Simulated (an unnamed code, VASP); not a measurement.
# One calculation of ScAuC2N2, two programs

```
Sc C Au N
1.0
     3.43835   -0.38572    0.66939
    -0.80205    5.90226   -1.14054
     0.32544   -2.93247    5.31461
Sc C Au N
1 2 1 2
Direct
  0.50000 0.50000 0.50000
  0.18604 0.18618 0.81394
  0.81396 0.81382 0.18606
  0.00000 0.00000 0.00000
  0.29715 0.29824 0.70202
  0.70285 0.70176 0.29798
```

Alike in both runs: functional PBE; k mesh 4 × 4 × 4; occupations gaussian, width 0.1 eV; no spin polarisation.

The unnamed code relaxed the structure, and its values are those at the end. VASP's run is a single point on that final structure, the one shown.

|  | VASP | unnamed code |
| --- | --- | --- |
| version | VASP 6.6.1 | unnamed code |
| potentials or method | VASP PAW PBE potentials, release 64 (Sc_sv, C, Au, N) | scalar-relativistic, plane waves, PAW |
| plane-wave cutoff (eV) | 520 | 420 |
| valence electrons in the cell | 40 | 48 |

|  | VASP | unnamed code | unnamed code less VASP |
| --- | --- | --- | --- |
| gap on the k mesh at the Fermi level (eV) | none | none | - |
| pressure (GPa) | 0.4 | 0.1 | -0.38 |
| rms of the force components (eV/Å) | 0.160 | 0.001 | -0.1593 |

A gap of «none» marks a metal or a gap that the smearing closes. One of these differences is far larger than is usual between the two programs; its cause wasn't traced. VASP's potentials hold 40 valence electrons a cell and the unnamed code's 48, so a difference there can come from the potentials and not from the codes.

The k mesh is coarse, so the values compare programs but aren't converged. Spin-orbit coupling is off throughout. Noted on VASP's run: the standard files for N, O and F lose accuracy on very short bonds.

Run times:

|  | unnamed code | VASP |
| --- | --- | --- |
| wall time | 167 s | not given |
| run on | 1 thread | 1 core |
| processor | AMD EPYC 7R13 (Zen 3) | virtual AMD Turin |
| launch command | `dft run input.yaml --threads 1 --pin off --max-ram 2560MiB --backend cpu --events-out ev --progress --plain --runs-dir out` | `mpirun -np 1 vasp_std > vasp.out` |

Each run was timed once on a shared host, so it is rough. The unnamed code's time covers its whole relaxation, of 27 steps. The unnamed code was a development build.
